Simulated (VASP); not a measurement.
Ca16F31 (a cell with a defect): single point with PBE

Ca16F31 (a cell with a defect):

```
Ca F
1.0
    -5.92910    3.56362    6.99178
     5.92910   -3.56362    6.99178
     5.92910    3.56362   -6.99178
Ca F
16 31
Direct
  0.57247 0.56755 0.25581
  0.07685 0.07814 0.25684
  0.06175 0.56755 0.74508
  0.57130 0.07814 0.75129
  0.42477 0.43291 0.75814
  0.93246 0.93641 0.75395
  0.93083 0.43057 0.24974
  0.42883 0.92305 0.24422
  0.42524 0.68849 0.49231
  0.92864 0.17801 0.49665
  0.94618 0.68849 0.01325
  0.43136 0.17801 0.99936
  0.56432 0.30398 0.48966
  0.06968 0.82448 0.50481
  0.07523 0.32706 0.00183
  0.56843 0.81460 0.99617
  0.24331 0.33190 0.39736
  0.71061 0.82094 0.36716
  0.68454 0.33190 0.83858
  0.20378 0.82094 0.86033
  0.79459 0.68174 0.63715
  0.29021 0.17678 0.63656
  0.28547 0.67579 0.14031
  0.79613 0.17998 0.13385
  0.31759 0.63775 0.62466
  0.80053 0.16009 0.62087
  0.76309 0.63775 0.07015
  0.28922 0.16009 0.10955
  0.70690 0.34318 0.38629
  0.20255 0.83661 0.38406
  0.20987 0.35325 0.89338
  0.69896 0.81593 0.86696
  0.09006 0.03614 0.69608
  0.08599 0.53188 0.19589
  0.58732 0.03302 0.19570
  0.42747 0.47179 0.33426
  0.90915 0.96055 0.29408
  0.88753 0.47179 0.79432
  0.41647 0.96055 0.80140
  0.40997 0.10017 0.44020
  0.91687 0.61011 0.44324
  0.91606 0.12178 0.95572
  0.40772 0.61107 0.95335
  0.59172 0.89726 0.55909
  0.08196 0.38979 0.55020
  0.08817 0.89726 0.05555
  0.58959 0.38979 0.05783
```

This cell differs from its parent crystal: atoms taken out, then relaxed in part.

- Program: VASP 6.6.1
- Task: single point
- Functional: PBE
- Potentials or basis: VASP PAW PBE potentials, release 64 (Ca_sv, F)
- Cutoff: 520 eV
- k mesh: 3 × 3 × 3
- Occupations: fermi-dirac, width 0.01 eV
- Spin: no spin polarisation

```
Largest force : 0.051 eV/Å
```

Forces in eV/Å, atoms in the order of the input:
```
Ca  -0.005  0.006 -0.024
Ca   0.003 -0.006 -0.031
Ca  -0.005 -0.006 -0.024
Ca   0.003  0.006 -0.031
Ca  -0.005  0.000  0.050
Ca   0.006  0.000  0.013
Ca  -0.015  0.000  0.027
Ca   0.009  0.000  0.005
Ca  -0.009  0.010 -0.016
Ca  -0.009 -0.002  0.035
Ca  -0.009 -0.010 -0.016
Ca  -0.009  0.002  0.035
Ca   0.043  0.000 -0.014
Ca  -0.036  0.000 -0.006
Ca   0.022  0.000 -0.026
Ca  -0.012  0.000 -0.019
F   -0.013 -0.011  0.022
F   -0.001  0.004  0.014
F   -0.013  0.011  0.022
F   -0.001 -0.004  0.014
F    0.005  0.000 -0.012
F    0.014  0.000 -0.029
F   -0.009  0.000 -0.009
F    0.008  0.000 -0.023
F    0.007 -0.014 -0.019
F   -0.012  0.002 -0.019
F    0.007  0.014 -0.019
F   -0.012 -0.002 -0.019
F   -0.005  0.000  0.015
F    0.019  0.000  0.023
F   -0.015  0.000  0.026
F    0.029  0.000  0.024
F    0.006  0.000 -0.002
F    0.009  0.000  0.000
F   -0.010  0.000 -0.008
F   -0.006  0.005  0.006
F    0.004  0.003  0.011
F   -0.006 -0.005  0.006
F    0.004 -0.003  0.011
F   -0.013  0.000  0.003
F    0.004  0.000 -0.015
F   -0.002  0.000  0.013
F    0.013  0.000  0.002
F    0.006  0.000  0.011
F    0.003  0.001 -0.009
F    0.006  0.000  0.011
F    0.003 -0.001 -0.009
```

Levels at points of the mesh, in eV from the Fermi level:
```csv
k point,band 186,band 187,band 188,band 189,band 190,band 191
"(0.00, 0.00, 0.00)",-0.35,-0.32,-0.23,6.73,7.67,7.99
```

Wall time 2.2 min on 1 × NVIDIA H100 80GB with 1 thread of AMD EPYC 7R13 Processor (Zen 3), with other jobs on the host, peak memory 2.2 GiB.

Caveat: the cell carries a net charge on a neutralising background, which shifts energy and pressure; the cell differs from its parent crystal (atoms taken out, then relaxed in part); the cell is charged against a uniform background, so pressure and absolute levels hang on convention.
